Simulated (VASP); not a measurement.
Here is a VASP 6.6.1 calculation.

INCAR

```
PREC = Accurate
ENCUT = 520
EDIFF = 1E-6
ISMEAR = 0
SIGMA = 0.1
LREAL = F
LASPH = T
NELM = 60
ALGO = Normal
ISIF = 2
LWAVE = F
LCHARG = T
GGA = PE
LELF = T
LVHAR = T
NBANDS = 20
```

KPOINTS

```
Automatic mesh
0
Gamma
  6 6 6
```

POSCAR

```
Na2Ag
1.0
    5.2028399895      0.0000000000      0.0000000000
   -2.6014199948      4.5057916028      0.0000000000
    0.0000000000      0.0000000000      3.1344340014
Na Ag
2 1
Direct
    0.3333333333      0.6666666667      0.5000000000
    0.6666666667      0.3333333333      0.5000000000
    0.0000000000      0.0000000000      0.0000000000
```

Potentials or basis: VASP PAW PBE potentials, release 64 (Na_pv, Ag).

Command:

```bash
$ cat potpaw_PBE.64/Na_pv/POTCAR potpaw_PBE.64/Ag/POTCAR > POTCAR
$ mpirun -np 1 vasp_std > vasp.out
```

**Question.** What does it give for the band gap on the k mesh?

**Answer.** Zero (an odd number of electrons rules out a gap without spin polarisation).

**Question.** Predict the pressure.

**Answer.** 0.0 GPa.

Stress tensor (GPa, compression positive):
```
 0.13  0.00  0.00
 0.00  0.13  0.00
 0.00  0.00 -0.17
```

Run time: the PBE single point behind this (3 atoms in its input) needed 12 s of wall time on one MPI rank of Intel Xeon 6975P-C (Granite Rapids). The host was shared with other jobs, which can slow a run.
